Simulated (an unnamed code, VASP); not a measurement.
Te2Mo in VASP and in the unnamed code

INCAR

```
PREC     = Accurate       # precision mode
ENCUT    = 520            # plane-wave cutoff, eV
EDIFF    = 1E-6           # SCF threshold, eV
ISMEAR   = 0              # smearing method
SIGMA    = 0.05           # smearing width, eV
LREAL    = F              # projectors in reciprocal space
LASPH    = T              # aspherical terms in the spheres
NELM     = 60             # most SCF steps
ALGO     = Normal         # electronic algorithm
ISIF     = 2              # what is computed and relaxed
LWAVE    = F              # write WAVECAR
LCHARG   = F              # write CHGCAR
GGA      = PE             # functional
NBANDS   = 20             # bands
```

File KPOINTS:

```
regular mesh
0
Gamma
  12 12 2
```

The input POSCAR:

```
Te2Mo
1.0
    3.5277191228      0.0000000000      0.0000000000
   -1.7638595614      3.0550943778      0.0000000000
    0.0000000000      0.0000000000     16.3668528704
Te Mo
2 1
Direct
    0.3333333333      0.6666666667      0.8967969900
    0.3333333333      0.6666666667      0.1032030100
    0.0000000000      0.0000000000      0.0000000000
```

Input for the unnamed code:

```yaml
crystal:
  lattice:
    - [3.5277191228, 0.0, 0.0]
    - [-1.7638595614, 3.0550943778, 0.0]
    - [0.0, 0.0, 16.3668528704]
  atoms:
    - { symbol: Te, position: [0.3333333333, 0.6666666667, 0.89679699] }
    - { symbol: Te, position: [0.3333333333, 0.6666666667, 0.10320301] }
    - { symbol: Mo, position: [0.0, 0.0, 0.0] }
basis:
  ecutwfc: 420
kpoints:
  mp_grid: { grid: [12, 12, 2] }
hamiltonian:
  xc: pbe
  pseudopotentials: { kind: paw, paw: { folder: soft_1 } }
scf:
  occupations: { method: gaussian, width: 0.05 }
output:
  forces: true
  stress: true
  eigenvalues: true
```

Alike in both runs: task single point; functional PBE; k mesh 12 × 12 × 2; occupations gaussian, width 0.05 eV; no spin polarisation.

```csv
,VASP,unnamed code
version,VASP 6.6.1,unnamed code
potentials or method,"VASP PAW PBE potentials, release 64 (Te, Mo_sv)","scalar-relativistic, plane waves, PAW"
plane-wave cutoff (eV),520,420
valence electrons in the cell,26,46
```

```tsv
	VASP	unnamed code	unnamed code less VASP
gap on the k mesh at the Fermi level (eV)	0.98	0.98	+0.004
least direct gap on the mesh (eV)	0.98	0.98	+0.004
rms of the force components (eV/Å)	0.977	0.965	-0.0114
```

Atom by atom the forces differ by 0.011 eV/Å (rms over components). With one functional, cell and mesh, what is left measures potentials, basis and numerics. VASP's potentials hold 26 valence electrons a cell and the unnamed code's 46, so a difference there can come from the potentials and not from the codes.

Spin-orbit coupling is off throughout.

How long it took:

- unnamed code: 26 s of wall time on 1 thread of an Arm Neoverse N1, started by `dft run input.yaml --threads 1 --pin off --max-ram 2048MiB --backend cpu --events-out ev --progress --plain --runs-dir out`.

Each time is that of a single run on a shared host, so it is rough. A run may also have computed things that aren't shown. The unnamed code was a development build.
